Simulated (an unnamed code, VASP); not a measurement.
# LuGaN2: VASP beside the unnamed code

Contents of INCAR:

```
PREC = Accurate
ENCUT = 520
EDIFF = 1E-6
ISMEAR = 0
SIGMA = 0.01
LREAL = False
LASPH = True
NELM = 100
ALGO = Normal
ISIF = 2
LWAVE = False
LCHARG = False
GGA = PE
NBANDS = 32
```

Contents of KPOINTS:

```
regular mesh
0
Gamma
  8 8 8
```

Contents of POSCAR:

```
LuGaN2
1.0
    1.6415211476      0.9477326765      5.1516872102
   -1.6415211476      0.9477326765      5.1516872102
    0.0000000000     -1.8954653529      5.1516872102
Ga Lu N
1 1 2
Direct
    1.0000000000      0.0000000000      0.0000000000
    0.5000000000      0.5000000000      0.5000000000
    0.2558727250      0.2558727250      0.2558727250
    0.7441272750      0.7441272750      0.7441272750
```

Input for the unnamed code:

```yaml
crystal:
  lattice:
    - [1.6415211476, 0.9477326765, 5.1516872102]
    - [-1.6415211476, 0.9477326765, 5.1516872102]
    - [0.0, -1.8954653529, 5.1516872102]
  atoms:
    - { symbol: Ga, position: [1.0, 0.0, 0.0] }
    - { symbol: Lu, position: [0.5, 0.5, 0.5] }
    - { symbol: "N", position: [0.255872725, 0.255872725, 0.255872725] }
    - { symbol: "N", position: [0.744127275, 0.744127275, 0.744127275] }
kpoints:
  mp_grid: { grid: [8, 8, 8] }
hamiltonian:
  xc: pbe
scf:
  occupations: { method: fixed }
  n_extra_bands: 5
output:
  forces: true
  stress: true
  eigenvalues: true
```

Alike in both runs: task single point; functional PBE; k mesh 8 × 8 × 8; no spin polarisation.

|  | VASP | unnamed code |
| --- | --- | --- |
| version | VASP 6.6.1 | unnamed code |
| potentials or method | VASP PAW PBE potentials, release 64 (Ga_d, Lu, N) | plane waves, PAW |
| plane-wave cutoff (eV) | 520 | 420 |
| occupations | gaussian, width 0.01 eV | fixed |
| valence electrons in the cell | 48 | 48 |

The unnamed code gave:

```
gap on the k mesh at the Fermi level (eV)                     : 1.31
pressure (GPa)                                                : -5.1
traceless stress, the component that is largest in VASP (GPa) : 0.15
rms of the force components (eV/Å)                            : 0.035
```

Task: What did VASP give for the same quantities?

Result: gap on the k mesh at the Fermi level (eV): 1.31; pressure (GPa): -4.4; traceless stress, the component that is largest in VASP (GPa): 0.09; rms of the force components (eV/Å): 0.021.

Atom by atom the forces differ by 0.014 eV/Å (rms over components).

Spin-orbit coupling is off throughout.

Cost of the runs:

|  | VASP | unnamed code |
| --- | --- | --- |
| wall time | not given | 2.4 s |
| run on | 1 core | 2 threads |
| processor | Intel Xeon 6975P-C (Granite Rapids) | Arm Neoverse V2 |
| launch command | `mpirun -np 1 vasp_std > vasp.out` | `dft run input.yaml --threads 2 --pin off --max-ram 2764MiB --backend cpu --events-out ev --progress --plain --runs-dir out` |

Each run was timed once on a host shared with other jobs, which can slow it. A run may also have computed things that aren't shown. The unnamed code was a development build.
